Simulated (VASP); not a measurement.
# TiO (C2/m) in VASP: single point with PBEsol

Aim: the single point of TiO with PBEsol.

Everything below comes from runs of VASP 6.6.1. Logs are shortened: lines on timing, memory, paths and dates and some standing lists are left out, and cuts for length are marked.

## 1. The cell of the first run

The structure is monoclinic, space group C2/m (No. 12). The conventional cell has a = 9.018 Å, b = 4.051 Å, c = 5.632 Å, α = 90.00°, β = 107.51°, γ = 90.00°. Ti (site symmetry 2/m) has 4 O at 1.99 to 2.03 Å within 2.6 Å. Within 2.6 Å of Ti (site symmetry m) lie 5 O at 1.99 to 2.04 Å. Ti (site symmetry m) has 5 O at 1.95 to 2.10 Å within 2.6 Å. Within 2.6 Å of O (site symmetry m) lie 5 Ti at 1.99 to 2.10 Å. O (site symmetry m) has 5 Ti at 2.03 to 2.07 Å within 2.7 Å. O (site symmetry 2/m) has 4 Ti at 1.95 to 1.99 Å within 2.6 Å.

## 2. Single point, PBEsol (9.81 Å³/atom)

The input, INCAR:

```
ALGO     = Normal         # electronic algorithm
EDIFF    = 1E-6           # SCF threshold, eV
ENCUT    = 600            # plane-wave cutoff, eV
GGA      = PS             # functional
GGA_COMPAT= F            
ISIF     = 2              # what is computed and relaxed
ISMEAR   = 0              # smearing method
LASPH    = T              # aspherical terms in the spheres
LCHARG   = F              # write CHGCAR
LREAL    = F              # projectors in reciprocal space
LWAVE    = F              # write WAVECAR
NBANDS   = 56             # bands
NELM     = 120            # most SCF steps
PREC     = Accurate       # precision mode
SIGMA    = 0.1            # smearing width, eV
```

The input, KPOINTS:

```
k-points
0
Gamma
  10 10 8
```

The input, POSCAR:

```
TiO
1.0
    4.5088425265     -2.0253698504      0.0034498398
    4.5088425265      2.0253698504      0.0034498398
   -1.6985202838      0.0000000000      5.3692512587
Ti O
5 5
Direct
    0.0000000000      0.0000000000      0.5000000000
    0.3362098300      0.3362098300      0.1710382896
    0.6637901700      0.6637901700      0.8289617104
    0.3449273714      0.3449273714      0.6726292677
    0.6550726286      0.6550726286      0.3273707323
    0.1654196537      0.1654196537      0.3334755468
    0.8345803463      0.8345803463      0.6665244532
    0.1671219825      0.1671219825      0.8352006152
    0.8328780175      0.8328780175      0.1647993848
    0.5000000000      0.5000000000      0.0000000000
```

Potentials or basis: VASP PAW PBE potentials, release 64 (Ti_sv, O).

Command:

```
cat potpaw_PBE.64/Ti_sv/POTCAR potpaw_PBE.64/O/POTCAR > POTCAR
mpirun -np 1 vasp_std > vasp.out
```

OUTCAR:

```text
EDIFF = 1E-6
   ENCUT = 600
   GGA = PS
   ISIF = 2
   ISMEAR = 0
   LASPH = T
   LREAL = F
   NELM = 120
   PREC = Accurate

 ion  position               nearest neighbor table
   1  0.000  0.000  0.500-   6 1.99   7 1.99   8 2.03   9 2.03   5 2.80   5 2.80   4 2.80   4 2.80
                             2 2.84   3 2.84   2 2.84   3 2.84
   2  0.336  0.336  0.171-  10 1.99   6 2.01   9 2.03   9 2.03   8 2.04   5 2.74   4 2.80   4 2.83
                             1 2.84   1 2.84   5 2.90   5 2.90   3 2.90   3 2.90
   3  0.664  0.664  0.829-  10 1.99   7 2.01   8 2.03   8 2.03   9 2.04   4 2.74   5 2.80   5 2.83
                             1 2.84   1 2.84   4 2.90   4 2.90   2 2.90   2 2.90
   4  0.345  0.345  0.673-  10 1.95   7 2.03   7 2.03   8 2.07   6 2.10   3 2.74   1 2.80   1 2.80
                             2 2.80   2 2.83   3 2.90   3 2.90
   5  0.655  0.655  0.327-  10 1.95   6 2.03   6 2.03   9 2.07   7 2.10   2 2.74   1 2.80   1 2.80
                             3 2.80   3 2.83   2 2.90   2 2.90
   6  0.165  0.165  0.333-   1 1.99   2 2.01   5 2.03   5 2.03   4 2.10
   7  0.835  0.835  0.667-   1 1.99   3 2.01   4 2.03   4 2.03   5 2.10
   8  0.167  0.167  0.835-   3 2.03   3 2.03   1 2.03   2 2.04   4 2.07
   9  0.833  0.833  0.165-   2 2.03   2 2.03   1 2.03   3 2.04   5 2.07
  10  0.500  0.500  0.000-   4 1.95   5 1.95   2 1.99   3 1.99

  LATTYP: Found a base centered monoclinic cell.
 ALAT       =     9.0176876926
 B/A-ratio  =     0.4491993778
 C/A-ratio  =     0.6244952769
 COS(beta)  =    -0.3008808685

  Lattice vectors:

 A1 = (   4.5088425265,  -2.0253698504,   0.0034498398)
 A2 = (   4.5088425265,   2.0253698504,   0.0034498398)
 A3 = (  -1.6985202838,   0.0000000000,   5.3692512587)

Analysis of symmetry for initial positions (statically):
=====================================================================
 Subroutine PRICEL returns:
 Original cell was already a primitive cell.

 Routine SETGRP: Setting up the symmetry group for a
 base centered monoclinic supercell.

 Subroutine GETGRP returns: Found  4 space group operations
 (whereof  4 operations were pure point group operations)
 out of a pool of  4 trial point group operations.

The static configuration has the point symmetry C_2h.

Analysis of symmetry for dynamics (positions and initial velocities):
=====================================================================
 Subroutine PRICEL returns:
 Original cell was already a primitive cell.

 Routine SETGRP: Setting up the symmetry group for a
 base centered monoclinic supercell.

 Subroutine GETGRP returns: Found  4 space group operations
 (whereof  4 operations were pure point group operations)
 out of a pool of  4 trial point group operations.

The dynamic configuration has the point symmetry C_2h.

 Subroutine INISYM returns: Found  4 space group operations
 (whereof  4 operations are pure point group operations),
 and found     1 'primitive' translations

----------------------------------------------------------------------------------------

                                     Primitive cell

  volume of cell :      98.0885

  direct lattice vectors                    reciprocal lattice vectors
     4.508842526 -2.025369850  0.003449840     0.110866371 -0.246868492  0.035071702
     4.508842526  2.025369850  0.003449840     0.110866371  0.246868492  0.035071702
    -1.698520284  0.000000000  5.369251259    -0.000142467  0.000000000  0.186200639

  length of vectors
     4.942853008  4.942853008  5.631503372     0.272883544  0.272883544  0.186200694

  position of ions in fractional coordinates (direct lattice)
     0.000000000  0.000000000  0.500000000
     0.336209830  0.336209830  0.171038290
     0.663790170  0.663790170  0.828961710
     0.344927371  0.344927371  0.672629268
     0.655072629  0.655072629  0.327370732
     0.165419654  0.165419654  0.333475547
     0.834580346  0.834580346  0.666524453
     0.167121982  0.167121982  0.835200615
     0.832878018  0.832878018  0.164799385
     0.500000000  0.500000000  0.000000000

  ion indices of the primitive-cell ions
   primitive index   ion index
                 1           1
                 2           2
                 3           3
                 4           4
                 5           5
                 6           6
                 7           7
                 8           8
                 9           9
                10          10

----------------------------------------------------------------------------------------

 KPOINTS: k-points

Automatic generation of k-mesh.
 Grid dimensions read from file:
 generate k-points for:   10   10    8

 Generating k-lattice:

  Cartesian coordinates                     Fractional coordinates (reciprocal lattice)
     0.011086637 -0.024686849  0.003507170     0.100000000  0.000000000  0.000000000
     0.011086637  0.024686849  0.003507170     0.000000000  0.100000000  0.000000000
    -0.000017808  0.000000000  0.023275080     0.000000000  0.000000000  0.125000000

  Length of vectors
     0.027288354  0.027288354  0.023275087

  Shift w.r.t. Gamma in fractional coordinates (k-lattice)
     0.000000000  0.000000000  0.000000000

 Subroutine IBZKPT returns following result:
 ===========================================

 Found    227 irreducible k-points:

 Following reciprocal coordinates:
            Coordinates               Weight
  0.000000  0.000000  0.000000      1.000000
  0.100000  0.000000 -0.000000      4.000000
  0.200000  0.000000 -0.000000      4.000000
  0.300000 -0.000000 -0.000000      4.000000
  0.400000  0.000000 -0.000000      4.000000
  0.500000 -0.000000 -0.000000      2.000000
[... 16 lines left out ...]
  0.300000  0.300000 -0.000000      2.000000
  0.400000  0.300000 -0.000000      4.000000
 [... further k-points ...]
   k-points           NKPTS =    227   k-points in BZ     NKDIM =    227   number of bands    NBANDS=     56
   number of dos      NEDOS =    301   number of ions     NIONS =     10
   total plane-waves  NPLWV =  76800
   dimension x,y,z NGX =    40 NGY =   40 NGZ =   48
   dimension x,y,z NGXF=    80 NGYF=   80 NGZF=   96
   ions per type =               5   5
   NGX,Y,Z   is equivalent  to a cutoff of  13.45, 13.45, 14.17 a.u.
   NGXF,Y,Z  is equivalent  to a cutoff of  26.91, 26.91, 28.34 a.u.
 SYSTEM =  unknown system
   PREC   = accura    normal or accurate (medium, high low for compatibility)
   ISTART =      0    job   : 0-new  1-cont  2-samecut
   ICHARG =      2    charge: 1-file 2-atom 10-const
   ISPIN  =      1    spin polarized calculation?
   LNONCOLLINEAR =      F non collinear calculations
   LSORBIT =      F    spin-orbit coupling
   LASPH  =      T    aspherical Exc in radial PAW
   ENCUT  =  600.0 eV  44.10 Ry    6.64 a.u.   9.87  9.87 11.25*2*pi/ulx,y,z
   NELM   =    120;   NELMIN=  2; NELMDL= -5     # of ELM steps
   EDIFF  = 0.1E-05   stopping-criterion for ELM
   LREAL  =      F    real-space projection
[... 7 lines left out ...]
   TEBEG  =    0.0;   TEEND  =   0.0 temperature during run
   PSTRESS=    0.0 pullay stress
   NELECT =      90.0000    total number of electrons
   NUPDOWN=      -1.0000    fix difference up-down
   EMIN   =  10.00;   EMAX   =-10.00  energy-range for DOS
   EFERMI =   0.00;   METHOD = LEGACY
   ISMEAR =     0;   SIGMA  =   0.10  broadening in eV -4-tet -1-fermi 0-gaus
   EFERMI_NEDOS =   21; number of points for ismear=-14 and -15
   IALGO  =     38    algorithm
   IMIX   =      4    mixing-type and parameters
     AMIX     =   0.40;   BMIX     =  1.00
     AMIX_MAG =   1.60;   BMIX_MAG =  1.00
  volume/ion in A,a.u.               =       9.81        66.19
  Fermi-wavevector in a.u.,A,eV,Ry     =   1.590802  3.006181 34.431617  2.530652
  Thomas-Fermi vector in A             =   2.689441
   LORBIT       =      0    0 simple, 1 ext, 2 COOP (PROOUT), +10 PAW based schemes
   GGA     = PS    functional components
   LHFCALC =     F    Hartree Fock is set to
   AEXX    =    0.0000 exact exchange contribution
   IVDW    =     0    specifies the selected vdW correction
   LEPSILON=     F    determine dielectric tensor
   LRPA    =     F    only Hartree local field effects (RPA)
 non-spin polarized calculation
 Gauss-broadening in eV      SIGMA  =   0.10
  energy-cutoff  :      600.00
  volume of cell :       98.09
 maximum number of plane-waves:      3294
   NGX = 19   NGY = 19   NGZ = 23

 number of electron      90.0000001 magnetization

 Free energy of the ion-electron system (eV)
  ---------------------------------------------------
  ext. energy  EPLUGINS =         0.00000000
  ---------------------------------------------------
  free energy    TOTEN  =       -93.88841394 eV

  energy without entropy =      -93.86887329  energy(sigma->0) =      -93.87864362

 E-fermi :  10.5517     XC(G=0): -12.8813

 val. band max:       10.5428055117   @ k =   0.5000   0.1000   0.2500
 cond. band min:      10.5518185543   @ k =   0.5000   0.3000   0.5000
 fundamental gap:      0.0090130426
 Fermi energy:        10.5516791352

 k-point     1 :       0.0000    0.0000    0.0000
  band No.  band energies     occupation
      1     -46.7970      2.00000
      2     -46.6994      2.00000
      3     -46.5819      2.00000
      4     -46.5732      2.00000
      5     -46.1182      2.00000
      6     -23.7181      2.00000
[... 48 lines left out ...]
     55      12.9299      0.00000
     56      13.1378      0.00000

 k-point     2 :       0.1000    0.0000   -0.0000
  band No.  band energies     occupation
      1     -46.7934      2.00000
      2     -46.7004      2.00000
      3     -46.5823      2.00000
      4     -46.5741      2.00000
      5     -46.1191      2.00000
      6     -23.7231      2.00000
[... 48 lines left out ...]
     55      12.9143      0.00000
     56      13.1674      0.00000
[... 1237 lines left out ...]
     55      12.9481      0.00000
     56      13.1597      0.00000

 k-point    24 :       0.4000    0.3000   -0.0000
  band No.  band energies     occupation
      1     -46.7681      2.00000
      2     -46.7070      2.00000
      3     -46.6009      2.00000
      4     -46.5714      2.00000
      5     -46.1229      2.00000
      6     -23.7019      2.00000
[... 48 lines left out ...]
     55      13.0627      0.00000
     56      13.2891      0.00000

 [... further k-points ...]

------------------------ aborting loop because EDIFF is reached ----------------------------------------

  FORCE on cell =-STRESS in cart. coord.  units (eV):
  Direction    XX          YY          ZZ          XY          YZ          ZX
  --------------------------------------------------------------------------------------
  -------------------------------------------------------------------------------------
  Total        9.3894384      9.3362599      9.3356118      0.0000000      0.0000000     -0.0103937
  in kB      153.3670144    152.4983967    152.4878108      0.0000000      0.0000000     -0.1697707
  external PRESSURE =     152.7844073 kB  Pullay stress =       0.0000000 kB

 VOLUME and BASIS-vectors are now :
 -----------------------------------------------------------------------------
  energy-cutoff  :      600.00
  volume of cell :       98.09
      direct lattice vectors                 reciprocal lattice vectors
     4.508842526 -2.025369850  0.003449840     0.110866371 -0.246868492  0.035071702
     4.508842526  2.025369850  0.003449840     0.110866371  0.246868492  0.035071702
    -1.698520284  0.000000000  5.369251259    -0.000142467  0.000000000  0.186200639

 POSITION                                       TOTAL-FORCE (eV/Angst)
 -----------------------------------------------------------------------------------
     -0.84926      0.00000      2.68463        -0.000000      0.000000     -0.000000
      2.74132      0.00000      0.92067         0.011175      0.000000      0.021807
      4.57784      0.00000      4.45548        -0.011175      0.000000     -0.021807
      1.96797      0.00000      3.61390         0.028057      0.000000     -0.018047
      5.35119      0.00000      1.76226        -0.028057      0.000000      0.018047
      0.92529      0.00000      1.79166        -0.007631      0.000000     -0.014299
      6.39388      0.00000      3.58450         0.007631      0.000000      0.014299
      0.08845      0.00000      4.48556        -0.024549      0.000000      0.003270
      7.23072      0.00000      0.89060         0.024549      0.000000     -0.003270
      4.50884      0.00000      0.00345        -0.000000     -0.000000     -0.000000
 -----------------------------------------------------------------------------------
    total drift:                                0.000000      0.000000      0.000000

  FREE ENERGIE OF THE ION-ELECTRON SYSTEM (eV)
  ---------------------------------------------------
  free  energy   TOTEN  =       -93.8884139448 eV

  energy  without entropy=      -93.8688732856  energy(sigma->0) =      -93.87864362
```

It took 63 min on 1 thread of Intel Xeon 8259CL, shared host; peak memory 1.1 GiB.

What came out:

* Free energy: -93.8884 eV
* Pressure: 15.3 GPa
* Largest force: 0.033 eV/Å
* Band gap on the k mesh: zero (bands 45 and 46 overlap by 1.28 eV)

Forces in eV/Å, atoms in the order of the input:
```
Ti   0.000  0.000  0.000
Ti   0.011  0.000  0.022
Ti  -0.011  0.000 -0.022
Ti   0.028  0.000 -0.018
Ti  -0.028  0.000  0.018
O   -0.008  0.000 -0.014
O    0.008  0.000  0.014
O   -0.025  0.000  0.003
O    0.025  0.000 -0.003
O    0.000  0.000  0.000
```

Levels at points of the mesh, in eV from the Fermi level:
| k point | band 43 | band 44 | band 45 | band 46 | band 47 | band 48 |
| --- | --- | --- | --- | --- | --- | --- |
| (0.00, 0.00, 0.00) | -0.98 | -0.38 | -0.37 | -0.33 | 0.38 | 0.75 |
| (0.50, 0.00, 0.00) | -1.01 | -0.61 | -0.10 | 0.87 | 0.94 | 0.99 |
| (0.50, 0.50, 0.00) | -2.46 | -1.34 | -0.05 | 0.28 | 0.64 | 0.69 |
| (0.00, 0.00, 0.50) | -0.66 | -0.47 | -0.47 | -0.11 | 0.44 | 0.82 |
| (0.50, 0.00, 0.50) | -0.74 | -0.48 | 0.61 | 0.95 | 1.36 | 1.37 |
| (0.50, 0.50, 0.50) | -1.70 | -1.22 | -0.79 | -0.62 | -0.23 | 0.98 |

Caveat: the cell stands under pressure; the PAW data sets were made with another functional, which shifts forces and pressure a little; semilocal functionals often make such compounds metallic where correlation or magnetic order opens a gap, which also shifts bond lengths.
